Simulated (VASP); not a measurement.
Input of a VASP 6.6.1 run:

Contents of POSCAR:

```
HfCl3
1.0
   15.0000000000      0.0000000000      0.0000000000
    0.0000000000     15.5000000000      0.0000000000
    0.0000000000      0.0000000000     16.0000000000
Hf Cl
1 3
Direct
    0.5000008858      0.4999957291      0.4998374968
    0.6537559275      0.4994626800      0.4991401285
    0.4236318653      0.6291140198      0.5018713630
    0.4226113214      0.3714275709      0.4991510117
```

Contents of INCAR.step1:

```
SYSTEM = HfCl3
PREC = Accurate ; ENCUT = 440
ISMEAR = 0 ; SIGMA = 0.005
LREAL = .False. ; LASPH = .True.
NELM = 200 ; ISPIN = 2
MAGMOM = 1 0 0 0 ; LMAXMIX = 4
NBANDS = 28 ; ISYM = 0
GGA = PE ; ALGO = Normal
EDIFF = 1E-5 ; LWAVE = .True.
LCHARG = .False. ; GGA_COMPAT = .False.
NELMDL = -8
```

File INCAR.step2:

```
SYSTEM = HfCl3
PREC = Accurate ; ENCUT = 440
EDIFF = 1E-6 ; ISMEAR = 0
SIGMA = 0.005 ; LREAL = .False.
LASPH = .True. ; NELM = 200
ALGO = Normal ; ISIF = 2
LWAVE = .False. ; LCHARG = .False.
ISPIN = 2 ; MAGMOM = 1 0 0 0
LORBIT = 11 ; LMAXMIX = 4
METAGGA = R2SCAN ; LMIXTAU = .True.
NBANDS = 28 ; ISYM = 0
ISTART = 1 ; GGA_COMPAT = .False.
```

File KPOINTS:

```
regular mesh
0
Gamma
  1 1 1
  0 0 0
```

Potentials or basis: VASP PAW PBE potentials, release 64 (Hf_pv, Cl).

Run with:

```console
$ cat potpaw_PBE.64/Hf_pv/POTCAR potpaw_PBE.64/Cl/POTCAR > POTCAR
$ cp INCAR.step1 INCAR
$ mpirun -np 1 vasp_gam > vasp.out
$ cp INCAR.step2 INCAR
$ mpirun -np 1 vasp_gam > vasp.out
```

Problem. What does it give for the largest force?

Solution. 0.123 eV/Å.

Problem. Predict the gap between the frontier levels.

Solution. 2.51 eV.

Problem. What does it give for the net moment?

Solution. 1.00 μB per cell.

Forces in eV/Å, atoms in the order of the input:
```
Hf  -0.001  0.000  0.003
Cl  -0.123  0.001  0.000
Cl   0.062 -0.105 -0.003
Cl   0.062  0.105 -0.001
```

Caveat: the PAW data sets were made with another functional, which shifts forces and pressure a little; spin-orbit coupling is left out, which moves the levels of the heavy elements.

Timing: the r2SCAN single point behind this (4 atoms in its input) took 42 min of wall time on one MPI rank of virtual AMD Turin. The host was shared, so the time is rough.
